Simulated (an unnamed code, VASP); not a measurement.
One calculation of Os2N, two programs

```xyz
6
Lattice="0.0000 3.2387 3.2387 3.2387 0.0000 3.2387 3.2387 3.2387 0.0000" Properties=species:S:1:pos:R:3 pbc="T T T"
Os    4.0483    4.0483    4.0483
Os    4.0483    2.4290    2.4290
Os    2.4290    2.4290    4.0483
Os    2.4290    4.0483    2.4290
N     0.0000    0.0000    0.0000
N     1.6193    1.6193    1.6193
```

Alike in both runs: task relaxation of cell and atoms; functional PBE; k mesh 6 × 6 × 6; occupations gaussian, width 0.1 eV; no spin polarisation.

|  | VASP | unnamed code |
| --- | --- | --- |
| version | VASP 6.6.1 | unnamed code |
| potentials or method | VASP PAW PBE potentials, release 64 (Os, N), cutoff 600 eV | scalar-relativistic, plane waves, PAW |
| valence electrons in the cell | 42 | 74 |

The unnamed code gave:

| Item | Value |
| --- | --- |
| gap on the k mesh at the Fermi level, each at its own relaxed structure (eV) | none |
| relaxed volume (Å³/atom) | 15.14 |
| relaxed length of the cell vector where the two differ most in proportion (Å) | 5.045 |

Which values does VASP return?

gap on the k mesh at the Fermi level, each at its own relaxed structure (eV): none; relaxed volume (Å³/atom): 15.15; relaxed length of the cell vector where the two differ most in proportion (Å): 5.047.

A gap of «none» marks a metal or a gap that the smearing closes. VASP's potentials hold 42 valence electrons a cell and the unnamed code's 74, so a difference there can come from the potentials and not from the codes.

Spin-orbit coupling is off throughout. Noted on VASP's run: the volume moved by over 15 %.

Run times:

|  | VASP | unnamed code |
| --- | --- | --- |
| wall time | not given | 29 s |
| run on | 1 core | 1 thread |
| processor | Intel Xeon 6975P-C (Granite Rapids) | Arm Neoverse V1 |
| launch command | `mpirun -np 1 vasp_std > vasp.out` | `dft run input.yaml --threads 1 --pin off --max-ram 2560MiB --backend cpu --events-out ev --progress --plain --runs-dir out` |

Each run was timed once on a shared host, so it is rough. The unnamed code's time covers its whole relaxation, of 8 steps. The unnamed code was a development build. These times show the scale of the cost.
